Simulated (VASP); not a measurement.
Write the native input for VASP 6.6.1 that does the following.

- Task: single point
- Functional: LDA
- Potentials or basis: VASP PAW LDA potentials, release 64 (Au)
- Cutoff: 500 eV
- k mesh: 10 × 10 × 10
- Occupations: fermi-dirac, width 0.05 eV
- Spin: no spin polarisation
- Dipole correction: no
- Further INCAR settings: ALGO = Normal; EDIFF = 1e-06; NBANDS = 18

The structure of Au lies in POSCAR:

```
Au
1.0
    0.0000000000      3.0803033950      3.0803033950
    3.0803033950      0.0000000000      3.0803033950
    3.0803033950      3.0803033950      0.0000000000
Au
2
Direct
    0.0000000000      0.0000000000      0.0000000000
    0.2500000000      0.2500000000      0.2500000000
```

This isn't the form of Au at room conditions, which is fcc.

The input as run:

INCAR

```
  ALGO = Normal
  EDIFF = 1E-6
  ENCUT = 500
  GGA = CA
  GGA_COMPAT = False
  ISIF = 2
  ISMEAR = -1
  LASPH = True
  LCHARG = True
  LELF = True
  LREAL = False
  LVHAR = True
  LWAVE = False
  NBANDS = 18
  NELM = 120
  PREC = Accurate
  SIGMA = 0.05
```

KPOINTS

```
k-points
0
Gamma
  10 10 10
```

Potentials or basis: VASP PAW LDA potentials, release 64 (Au).

Run with:

```console
$ cat potpaw_LDA.64/Au/POTCAR > POTCAR
$ mpirun -np 1 vasp_std > vasp.out
```

Results of the run:

```yaml
Pressure: -6.0 GPa
Band_gap_on_the_k_mesh: zero (bands 11 and 12 overlap by 0.63 eV)
```

Caveat: the cell stands under tension; spin-orbit coupling is left out, which moves the levels of the heavy elements.

It took 37 s on 1 thread of Intel Xeon 8259CL (shared host), peak memory 0.17 GiB.
